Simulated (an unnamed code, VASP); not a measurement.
**Two plane-wave programs on Na**

Contents of INCAR:

```
  ALGO = Fast
  EDIFF = 1E-6
  EDIFFG = -0.001
  ENCUT = 600
  GGA = CA
  IBRION = 2
  ISIF = 3
  ISMEAR = -1
  LASPH = True
  LCHARG = False
  LREAL = False
  LWAVE = False
  NELM = 100
  NSW = 80
  PREC = Accurate
  SIGMA = 0.15
```

File KPOINTS:

```
k-points
0
Gamma
  20 20 20
```

The input POSCAR:

```
Na
1.0
   -2.0266194270      2.0266194270      2.0266194270
    2.0266194270     -2.0266194270      2.0266194270
    2.0266194270      2.0266194270     -2.0266194270
Na
1
Direct
    0.0000000000      0.0000000000      0.0000000000
```

Input for the unnamed code:

```yaml
crystal:
  lattice:
    - [-2.026619427, 2.026619427, 2.026619427]
    - [2.026619427, -2.026619427, 2.026619427]
    - [2.026619427, 2.026619427, -2.026619427]
  atoms:
    - { symbol: Na, position: [0.0, 0.0, 0.0] }
basis:
  ecutwfc: 420
kpoints:
  mp_grid: { grid: [20, 20, 20] }
hamiltonian:
  xc: lda
  pseudopotentials: { kind: paw, paw: { folder: soft_1 } }
scf:
  occupations: { method: fermi_dirac, width: 0.15 }
output:
  forces: true
  stress: true
  eigenvalues: true
relax:
  adjacent_minimum: "off"
  f_tol: 0.001
  max_steps: 60
  cell: { stress_tol: 0.01 }
```

Alike in both runs: task relaxation of cell and atoms; functional LDA; k mesh 20 × 20 × 20; occupations fermi-dirac, width 0.15 eV; no spin polarisation.

|  | VASP | unnamed code |
| --- | --- | --- |
| version | VASP 6.6.1 | unnamed code |
| potentials or method | VASP PAW LDA potentials, release 64 (Na_pv), cutoff 600 eV | scalar-relativistic, plane waves, PAW |
| valence electrons in the cell | 7 | 9 |

|  | VASP | unnamed code | unnamed code less VASP |
| --- | --- | --- | --- |
| gap on the k mesh at the Fermi level, each at its own relaxed structure (eV) | none | none | - |
| relaxed volume (Å³/atom) | 33.32 | 33.43 | +0.115 |
| relaxed cell length with the largest relative difference (Å) | 3.511 | 3.515 | +0.0041 |

LDA's correlation is that of Perdew and Zunger in VASP and of Perdew and Wang (1992) in the unnamed code. A gap of «none» marks a metal or a gap that the smearing closes. VASP's potentials hold 7 valence electrons a cell and the unnamed code's 9, so a difference there can come from the potentials and not from the codes.

Wall times: LDA cell relaxation in the unnamed code, 3.7 s on 4 threads of Arm Neoverse V2. The hosts were shared, so the times are rough. The unnamed code was a development build.
